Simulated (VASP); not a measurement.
# Si (P1) in VASP: single point with PBE

Aim: the single point of Si with PBE.

Everything below comes from runs of VASP 6.6.1. Logs are shortened: lines on timing, memory, paths and dates and some standing lists are left out, and cuts for length are marked.

## 1. The cell of the first run

The typed cell holds 200 atoms: a = 19.246 Å, b = 19.246 Å, c = 15.397 Å, α = 60.00°, β = 60.00°, γ = 60.00°.

## 2. Single point, PBE

Contents of INCAR:

```
PREC = Accurate
ENCUT = 500
EDIFF = 1E-6
ISMEAR = 0
SIGMA = 0.01
LREAL = Auto
LASPH = True
NELM = 120
ALGO = Normal
ISIF = 2
LWAVE = False
LCHARG = True
GGA = PE
LELF = True
LVHAR = True
NBANDS = 506
GGA_COMPAT = False
NCORE = 4
```

Contents of KPOINTS:

```
regular mesh
0
Gamma
  1 1 1
```

Contents of POSCAR:

```
Si
1.0
    0.0000000000     13.6092550000     13.6092550000
   13.6092550000      0.0000000000     13.6092550000
   10.8874040000     10.8874040000      0.0000000000
Si
200
Direct
    0.0548590000      0.0486220000      0.0635260000
    0.0003050000      0.0017360000     -0.0036430000
    0.0491380000      0.0484380000      0.3097080000
   -0.0017540000     -0.0010650000      0.2492550000
    0.0481160000      0.0508770000      0.5610780000
   -0.0066460000      0.0024750000      0.4989820000
[... 192 lines left out ...]
    0.8517500000      0.8464610000      0.8119090000
    0.7996650000      0.8003320000      0.7511730000
```

Potentials or basis: VASP PAW PBE potentials, release 64 (Si).

On the command line:

```sh
> cat potpaw_PBE.64/Si/POTCAR > POTCAR
> mpirun -np 4 vasp_gam > vasp.out
```

OUTCAR:

```text
PREC = Accurate
   ENCUT = 500
   EDIFF = 1E-6
   ISMEAR = 0
   LREAL = Auto
   LASPH = True
   NELM = 120
   ISIF = 2
   GGA = PE

 ion  position               nearest neighbor table
   1  0.055  0.049  0.064-  42 2.30   4 2.34  10 2.38   2 2.44
   2  0.000  0.002  0.996-   7 2.30  33 2.32 161 2.36   1 2.44
   3  0.049  0.048  0.310-   4 2.34  44 2.34  12 2.37   6 2.38
   4  0.998  0.999  0.249-  35 2.30 163 2.31   3 2.34   1 2.34
   5  0.048  0.051  0.561-  14 2.35  46 2.36   8 2.38   6 2.40
   6  0.993  0.002  0.499- 165 2.32   3 2.38  37 2.40   5 2.40
[... 192 lines left out ...]
 199  0.852  0.846  0.812- 200 2.31 194 2.32  40 2.33 168 2.39
 200  0.800  0.800  0.751- 199 2.31 191 2.33 159 2.34 197 2.38

  LATTYP: Found a base centered monoclinic cell.
 ALAT       =    29.5668699428
 B/A-ratio  =     0.6509445549
 C/A-ratio  =     0.5207556439
 COS(beta)  =    -0.3905667329

  Lattice vectors:

 A1 = ( -10.8874040000,   2.7218510000,  13.6092550000)
 A2 = (   2.7218510000, -10.8874040000,  13.6092550000)
 A3 = (  10.8874040000,  10.8874040000,   0.0000000000)

Analysis of symmetry for initial positions (statically):
=====================================================================
 Subroutine PRICEL returns:
 Original cell was already a primitive cell.

 Routine SETGRP: Setting up the symmetry group for a
 base centered monoclinic supercell.

 Subroutine GETGRP returns: Found  1 space group operations
 (whereof  1 operations were pure point group operations)
 out of a pool of  4 trial point group operations.

The static configuration has the point symmetry C_1 .

Analysis of symmetry for dynamics (positions and initial velocities):
=====================================================================
 Subroutine PRICEL returns:
 Original cell was already a primitive cell.

 Routine SETGRP: Setting up the symmetry group for a
 base centered monoclinic supercell.

 Subroutine GETGRP returns: Found  1 space group operations
 (whereof  1 operations were pure point group operations)
 out of a pool of  4 trial point group operations.

The dynamic configuration has the point symmetry C_1 .

 Subroutine INISYM returns: Found  1 space group operations
 (whereof  1 operations are pure point group operations),
 and found     1 'primitive' translations

----------------------------------------------------------------------------------------
[... 186 lines left out ...]
   NFREE  =      0    steps in history (QN), initial steepest desc. (CG)
   ISIF   =      2    stress and relaxation
   ISYM   =      2    0-nonsym 1-usesym 2-fastsym
   POTIM  = 0.5000    time-step for ionic-motion
   TEBEG  =    0.0;   TEEND  =   0.0 temperature during run
   PSTRESS=    0.0 pullay stress
   NELECT =     800.0000    total number of electrons
   NUPDOWN=      -1.0000    fix difference up-down
   EMIN   =  10.00;   EMAX   =-10.00  energy-range for DOS
   EFERMI =   0.00;   METHOD = LEGACY
   ISMEAR =     0;   SIGMA  =   0.01  broadening in eV -4-tet -1-fermi 0-gaus
   EFERMI_NEDOS =   21; number of points for ismear=-14 and -15
   IALGO  =     38    algorithm
   IMIX   =      4    mixing-type and parameters
     AMIX     =   0.40;   BMIX     =  1.00
     AMIX_MAG =   1.60;   BMIX_MAG =  1.00
  volume/ion in A,a.u.               =      20.16       136.08
  Fermi-wavevector in a.u.,A,eV,Ry     =   0.954766  1.804247 12.402785  0.911579
  Thomas-Fermi vector in A             =   2.083543
   LORBIT       =      0    0 simple, 1 ext, 2 COOP (PROOUT), +10 PAW based schemes
   GGA     = PE    functional components
   LHFCALC =     F    Hartree Fock is set to
   AEXX    =    0.0000 exact exchange contribution
   IVDW    =     0    specifies the selected vdW correction
   LEPSILON=     F    determine dielectric tensor
   LRPA    =     F    only Hartree local field effects (RPA)
 non-spin polarized calculation
 Gauss-broadening in eV      SIGMA  =   0.01
  energy-cutoff  :      500.00
  volume of cell :     4032.95
 maximum number of plane-waves:     51132
 NGX is ok and might be reduce to   140

 number of electron     800.0000000 magnetization

 Free energy of the ion-electron system (eV)
  ---------------------------------------------------
  ext. energy  EPLUGINS =         0.00000000
  ---------------------------------------------------
  free energy    TOTEN  =     -1071.14544740 eV

  energy without entropy =    -1071.14544740  energy(sigma->0) =    -1071.14544740

 E-fermi :   5.8951     XC(G=0):  -9.3729

 val. band max:        5.8214260316   @ k =   0.0000   0.0000   0.0000
 cond. band min:       6.3245997880   @ k =   0.0000   0.0000   0.0000
 fundamental gap:      0.5031737564
 Fermi energy:         5.8951325249

 k-point     1 :       0.0000    0.0000    0.0000
  band No.  band energies     occupation
      1      -6.1682      2.00000
      2      -5.6727      2.00000
      3      -5.6710      2.00000
      4      -5.6584      2.00000
      5      -5.6454      2.00000
      6      -5.5708      2.00000
[... 404 lines left out ...]
    411       7.0244      0.00000
    412       7.0393      0.00000
 [bands above 412 left out]

------------------------ aborting loop because EDIFF is reached ----------------------------------------

  FORCE on cell =-STRESS in cart. coord.  units (eV):
  Direction    XX          YY          ZZ          XY          YZ          ZX
  --------------------------------------------------------------------------------------
  -------------------------------------------------------------------------------------
  Total       53.5740173     55.3397973     28.7954692     18.1605573     11.8294981      6.7312730
  in kB       21.2834368     21.9849311     11.4396228      7.2146741      4.6995239      2.6741437
  external PRESSURE =      18.2359969 kB  Pullay stress =       0.0000000 kB

 VOLUME and BASIS-vectors are now :
 -----------------------------------------------------------------------------
  energy-cutoff  :      500.00
  volume of cell :     4032.95
      direct lattice vectors                 reciprocal lattice vectors
     0.000000000 13.609255000 13.609255000    -0.036739704  0.036739704  0.036739704
    13.609255000  0.000000000 13.609255000     0.036739704 -0.036739704  0.036739704
    10.887404000 10.887404000  0.000000000     0.045924630  0.045924630 -0.045924630

 POSITION                                       TOTAL-FORCE (eV/Angst)
 -----------------------------------------------------------------------------------
      1.35334      1.43822      1.40830        -0.071623     -1.059840     -0.495344
     10.87137     10.85189      0.02778         0.746955      0.448119      0.157955
      4.03112      4.04065      1.32794         0.490276      0.016460      0.033841
     16.30850     16.29912     27.18015         0.148254      0.102483      0.413369
      6.80108      6.76351      1.34722        -0.086962     -0.166172     -0.350178
      5.46630     18.95143     13.55249        -0.433238      0.783412      0.473671
[... 192 lines left out ...]
     20.35928     20.43126     23.11139         0.513148     -0.204905      0.599873
     19.07025     19.06117     21.77477        -0.369489     -0.460335     -0.002710
 -----------------------------------------------------------------------------------
    total drift:                               -0.030261      0.000085     -0.006784

  FREE ENERGIE OF THE ION-ELECTRON SYSTEM (eV)
  ---------------------------------------------------
  free  energy   TOTEN  =     -1071.1454474031 eV

  energy  without entropy=    -1071.1454474031  energy(sigma->0) =    -1071.14544740
```

stdout:

```text
POSCAR found type information on POSCAR Si
 POSCAR found :  1 types and     200 ions
 scaLAPACK will be used
 LDA part: xc-table for (Slater+PW92), standard interpolation
 POSCAR, INCAR and KPOINTS ok, starting setup
 FFT: planning ... GRIDC
 FFT: planning ... GRID_SOFT
 FFT: planning ... GRID
 WAVECAR not read
 entering main loop
```

It took 22 min on 4 MPI ranks of Intel Xeon Platinum 8259CL at 2.50GHz (Skylake/Cascade Lake), shared host; peak memory 1.1 GiB.

Results:

| Item | Value |
| --- | --- |
| Free energy | -1071.1454 eV |
| Pressure | 1.8 GPa |
| Largest force | 3.611 eV/Å |

Stress tensor (GPa, compression positive):
```
2.13 0.72 0.27
0.72 2.20 0.47
0.27 0.47 1.14
```

Levels at points of the mesh, in eV from the Fermi level:
```
           k point  band 396  band 397  band 398  band 399  band 400  band 401  band 402  band 403  band 404  band 405
(0.00, 0.00, 0.00)     -0.58     -0.56     -0.11     -0.08     -0.07      0.43      0.43      0.62      0.63      0.66
```

Caveat: the k points lie up to 0.50 Å⁻¹ apart; forces of over 1 eV/Å act on the atoms, so gaps and moduli don't describe the material at rest.
